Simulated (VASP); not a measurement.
# Ni (Fm-3m) in VASP: further runs, part 3 of 3

VASP 6.6.1. Earlier steps stand in the parts before.

**4. Single point, PBE, collinear spin, ferromagnetic start**

This run uses another cell than the first one, of 10.90 Å³/atom, 1.091 times its volume.

The input, INCAR:

```
PREC = Accurate ; ENCUT = 520
EDIFF = 1E-6 ; ISMEAR = -1
SIGMA = 0.05 ; LREAL = False
LASPH = True ; NELM = 150
ALGO = Normal ; ISIF = 2
LWAVE = False ; LCHARG = False
ISPIN = 2 ; MAGMOM = 0.8
LORBIT = 11 ; LMAXMIX = 4
GGA = PE ; NBANDS = 15
```

The input, KPOINTS:

```
Automatic mesh
0
Gamma
  15 15 15
```

The input, POSCAR:

```
Ni
1.0
    0.0000000000      1.7596893266      1.7596893266
    1.7596893266      0.0000000000      1.7596893266
    1.7596893266      1.7596893266      0.0000000000
Ni
1
Direct
    0.0000000000      0.0000000000      0.0000000000
```

Potentials or basis: VASP PAW PBE potentials, release 64 (Ni).

On the command line:

```console
> cat potpaw_PBE.64/Ni/POTCAR > POTCAR
> mpirun -np 1 vasp_std > vasp.out
```

OUTCAR:

```text
PREC = Accurate
   ENCUT = 520
   EDIFF = 1E-6
   ISMEAR = -1
   LREAL = False
   LASPH = True
   NELM = 150
   ISIF = 2
   ISPIN = 2
   LORBIT = 11
   GGA = PE

 ion  position               nearest neighbor table
   1  0.000  0.000  0.000-

  LATTYP: Found a face centered cubic cell.
 ALAT       =     3.5193786532

  Lattice vectors:

 A1 = (   0.0000000000,   1.7596893266,   1.7596893266)
 A2 = (   1.7596893266,   0.0000000000,   1.7596893266)
 A3 = (   1.7596893266,   1.7596893266,   0.0000000000)

Analysis of symmetry for initial positions (statically):
=====================================================================
 Subroutine PRICEL returns:
 Original cell was already a primitive cell.

 Routine SETGRP: Setting up the symmetry group for a
 face centered cubic supercell.

 Subroutine GETGRP returns: Found 48 space group operations
 (whereof 48 operations were pure point group operations)
 out of a pool of 48 trial point group operations.

The static configuration has the point symmetry O_h .

Analysis of symmetry for dynamics (positions and initial velocities):
=====================================================================
 Subroutine PRICEL returns:
 Original cell was already a primitive cell.

 Routine SETGRP: Setting up the symmetry group for a
 face centered cubic supercell.

 Subroutine GETGRP returns: Found 48 space group operations
 (whereof 48 operations were pure point group operations)
 out of a pool of 48 trial point group operations.

The dynamic configuration has the point symmetry O_h .

Analysis of structural, dynamic, and magnetic symmetry:
=====================================================================
 Subroutine PRICEL returns:
 Original cell was already a primitive cell.

 Routine SETGRP: Setting up the symmetry group for a
 face centered cubic supercell.

 Subroutine GETGRP returns: Found 48 space group operations
 (whereof 48 operations were pure point group operations)
 out of a pool of 48 trial point group operations.

The overall configuration has the point symmetry O_h .

 Subroutine INISYM returns: Found 48 space group operations
[... 151 lines left out ...]
 k-point     1 :       0.0000    0.0000    0.0000
  band No.  band energies     occupation
      1       0.3539      1.00000
      2       6.9103      1.00000
      3       6.9103      1.00000
      4       6.9103      1.00000
      5       8.0863      1.00000
      6       8.0863      1.00000
      7      33.0639      0.00000
      8      36.9101      0.00000
      9      36.9101      0.00000
     10      36.9101      0.00000
     11      39.8404      0.00000
     12      39.8404      0.00000
     13      39.8404      0.00000
     14      42.8143      0.00000
[... 403 lines left out ...]
      4       7.2901      1.00000
      5       7.7420      1.00000
      6       8.2592      1.00000
      7      29.0200      0.00000
      8      31.5868      0.00000
      9      32.0455      0.00000
     10      34.3282      0.00000
     11      38.7075      0.00000
     12      43.2249      0.00000
     13      44.9476      0.00000
     14      45.5506      0.00000
     15      50.3484      0.00000

 [... further k-points ...]

 spin component 2

 k-point     1 :       0.0000    0.0000    0.0000
  band No.  band energies     occupation
      1       0.3200      1.00000
      2       7.6830      1.00000
      3       7.6830      1.00000
      4       7.6830      1.00000
      5       8.6879      1.00000
      6       8.6879      1.00000
      7      32.8995      0.00000
      8      36.8927      0.00000
      9      36.8927      0.00000
     10      36.8927      0.00000
     11      39.9456      0.00000
     12      39.9456      0.00000
     13      39.9456      0.00000
     14      42.6892      0.00000
[... 403 lines left out ...]
      4       8.0688      1.00000
      5       8.3520      1.00000
      6       8.8757      0.99993
      7      29.0916      0.00000
      8      31.6719      0.00000
      9      32.0128      0.00000
     10      34.3011      0.00000
     11      38.9195      0.00000
     12      43.2084      0.00000
     13      44.8861      0.00000
     14      45.5050      0.00000
     15      50.3929      0.00000

 [... further k-points ...]
[... 5 lines left out ...]
  --------------------------------------------------------------------------------------
  -------------------------------------------------------------------------------------
  Total       -0.0066600     -0.0066600     -0.0066600      0.0000000     -0.0000000      0.0000000
  in kB       -0.9791455     -0.9791455     -0.9791455      0.0000000     -0.0000000      0.0000000
  external PRESSURE =      -0.9791455 kB  Pullay stress =       0.0000000 kB

 VOLUME and BASIS-vectors are now :
 -----------------------------------------------------------------------------
  energy-cutoff  :      520.00
  volume of cell :       10.90
      direct lattice vectors                 reciprocal lattice vectors
     0.000000000  1.759689327  1.759689327    -0.284141065  0.284141065  0.284141065
     1.759689327  0.000000000  1.759689327     0.284141065 -0.284141065  0.284141065
     1.759689327  1.759689327  0.000000000     0.284141065  0.284141065 -0.284141065

 POSITION                                       TOTAL-FORCE (eV/Angst)
 -----------------------------------------------------------------------------------
      0.00000      0.00000      0.00000         0.000000      0.000000      0.000000
 -----------------------------------------------------------------------------------
    total drift:                                0.000000      0.000000      0.000000

  FREE ENERGIE OF THE ION-ELECTRON SYSTEM (eV)
  ---------------------------------------------------
  free  energy   TOTEN  =        -5.4786651805 eV

  energy  without entropy=       -5.4647408861  energy(sigma->0) =       -5.47170303

 total charge

# of ion       s       p       d       tot
------------------------------------------
    1        0.497   0.497   8.312   9.307

 magnetization (x)

# of ion       s       p       d       tot
------------------------------------------
    1       -0.006  -0.025   0.687   0.655
```

It took 18 s on 1 thread of Intel Xeon 6975P-C (Granite Rapids), shared host; peak memory 0.15 GiB.

Results:

```yaml
Free_energy: -5.4787 eV
Pressure: -0.1 GPa
Net_moment: 0.64 μB per cell
Site_moments: Ni +0.66 μB
Valence_electrons_inside_the_program's_atomic_spheres: Ni 9.31
```

**5. Single point, PBE**

This run uses another cell than the first one, of 10.85 Å³/atom, 1.087 times its volume.

The input, INCAR:

```
SYSTEM = Ni
  PREC = Accurate
  ENCUT = 520
  EDIFF = 1E-6
  ISMEAR = -1
  SIGMA = 0.1
  LREAL = .FALSE.
  LASPH = .TRUE.
  NELM = 60
  ALGO = Normal
  ISIF = 2
  LWAVE = .FALSE.
  LCHARG = .FALSE.
  GGA = PE
  NBANDS = 11
```

The input, KPOINTS:

```
regular mesh
0
G
  25 25 25
  0 0 0
```

The input, POSCAR:

```
Ni
1.0
    0.0000000000      1.7572466595      1.7572466595
    1.7572466595      0.0000000000      1.7572466595
    1.7572466595      1.7572466595      0.0000000000
Ni
1
Direct
    0.0000000000      0.0000000000      0.0000000000
```

Potentials or basis: VASP PAW PBE potentials, release 64 (Ni).

On the command line:

```console
> cat potpaw_PBE.64/Ni/POTCAR > POTCAR
> mpirun -np 1 vasp_std > vasp.out
```

OUTCAR:

```text
SYSTEM = Ni
   PREC = Accurate
   ENCUT = 520
   EDIFF = 1E-6
   ISMEAR = -1
   LREAL = .FALSE.
   LASPH = .TRUE.
   NELM = 60
   ISIF = 2
   GGA = PE

 ion  position               nearest neighbor table
   1  0.000  0.000  0.000-

  LATTYP: Found a face centered cubic cell.
 ALAT       =     3.5144933190

  Lattice vectors:

 A1 = (   0.0000000000,   1.7572466595,   1.7572466595)
 A2 = (   1.7572466595,   0.0000000000,   1.7572466595)
 A3 = (   1.7572466595,   1.7572466595,   0.0000000000)

Analysis of symmetry for initial positions (statically):
[... 506 lines left out ...]
      6       9.3451      0.54998
      7      16.5444      0.00000
      8      31.4776      0.00000
      9      33.2327      0.00000
     10      34.2161      0.00000
     11      37.5754      0.00000

 [... further k-points ...]
[... 5 lines left out ...]
  --------------------------------------------------------------------------------------
  -------------------------------------------------------------------------------------
  Total        0.0060782      0.0060782      0.0060782      0.0000000      0.0000000      0.0000000
  in kB        0.8973419      0.8973419      0.8973419      0.0000000      0.0000000      0.0000000
  external PRESSURE =       0.8973419 kB  Pullay stress =       0.0000000 kB

 VOLUME and BASIS-vectors are now :
 -----------------------------------------------------------------------------
  energy-cutoff  :      520.00
  volume of cell :       10.85
      direct lattice vectors                 reciprocal lattice vectors
     0.000000000  1.757246660  1.757246660    -0.284536037  0.284536037  0.284536037
     1.757246660  0.000000000  1.757246660     0.284536037 -0.284536037  0.284536037
     1.757246660  1.757246660  0.000000000     0.284536037  0.284536037 -0.284536037

 POSITION                                       TOTAL-FORCE (eV/Angst)
 -----------------------------------------------------------------------------------
      0.00000      0.00000      0.00000        -0.000000      0.000000      0.000000
 -----------------------------------------------------------------------------------
    total drift:                               -0.000000     -0.000000     -0.000000

  FREE ENERGIE OF THE ION-ELECTRON SYSTEM (eV)
  ---------------------------------------------------
  free  energy   TOTEN  =        -5.4654787970 eV

  energy  without entropy=       -5.3777802639  energy(sigma->0) =       -5.42162953
```

OSZICAR:

```text
N       E                     dE             d eps       ncg     rms          rms(c)
DAV:   1     0.291096775956E+02    0.29110E+02   -0.50038E+03 10308   0.125E+03
DAV:   2    -0.557043361961E+01   -0.34680E+02   -0.32847E+02 10366   0.172E+02
DAV:   3    -0.650260152208E+01   -0.93217E+00   -0.92353E+00 11200   0.330E+01
DAV:   4    -0.651038297183E+01   -0.77814E-02   -0.77794E-02 11331   0.268E+00
DAV:   5    -0.651054530143E+01   -0.16233E-03   -0.16233E-03 11405   0.368E-01    0.974E+00
DAV:   6    -0.582673592142E+01    0.68381E+00   -0.15387E+01 12053   0.547E+01    0.591E+00
DAV:   7    -0.548413399239E+01    0.34260E+00   -0.27749E+00 11981   0.215E+01    0.171E+00
DAV:   8    -0.546733001569E+01    0.16804E-01   -0.24960E-02 14288   0.155E+00    0.486E-01
DAV:   9    -0.546546528270E+01    0.18647E-02   -0.24100E-03 14838   0.345E-01    0.759E-02
DAV:  10    -0.546548097377E+01   -0.15691E-04   -0.18434E-05 10641   0.459E-02    0.353E-02
DAV:  11    -0.546547875227E+01    0.22215E-05   -0.74645E-07  8750   0.126E-02    0.271E-03
DAV:  12    -0.546547879697E+01   -0.44697E-07   -0.57598E-08  5482   0.223E-03
   1 F= -.54654788E+01 E0= -.54216295E+01  d E =-.876985E-01
```

Wall time 17 s (1 thread of Intel Xeon 6975P-C (Granite Rapids), shared host); peak memory 0.16 GiB.

Results:

- Free energy: -5.4655 eV
- Pressure: 0.1 GPa
- Band gap on the k mesh: zero (band 5 reaches 9.39 eV, above the bottom of band 6 at 8.43 eV)

Levels at points of the mesh, in eV from the Fermi level:
```
           k point  band 2  band 3  band 4  band 5  band 6  band 7  band 8  band 9
(0.00, 0.00, 0.00)   -1.88   -1.88   -1.88   -0.78   -0.78   23.83   27.78   27.78
```

Caveat: the run has no spin polarisation. Spin polarisation is off, so any magnetic state and its effect on volume and gap are missing.

**6. The runs side by side**

```csv
spin,cell,k mesh,smearing,gap on the mesh (eV),pressure (GPa)
off,"a = 2.417 Å, angles 60.0°, 1 atom",25 × 25 × 25,fermi-dirac 0.1 eV,none,20.3
off,"a = 2.452 Å, angles 60.0°, 1 atom",25 × 25 × 25,fermi-dirac 0.1 eV,none,9.0
"collinear, ferromagnetic start","a = 2.489 Å, angles 60.0°, 1 atom",15 × 15 × 15,fermi-dirac 0.05 eV,none,-0.1
off,"a = 2.485 Å, angles 60.0°, 1 atom",25 × 25 × 25,fermi-dirac 0.1 eV,none,0.1
```

Alike in all rows: task single point; level PBE; potentials or basis VASP PAW PBE potentials, release 64 (Ni); cutoff (eV) 520.

Absolute energies hang on the potentials; compare differences alone.
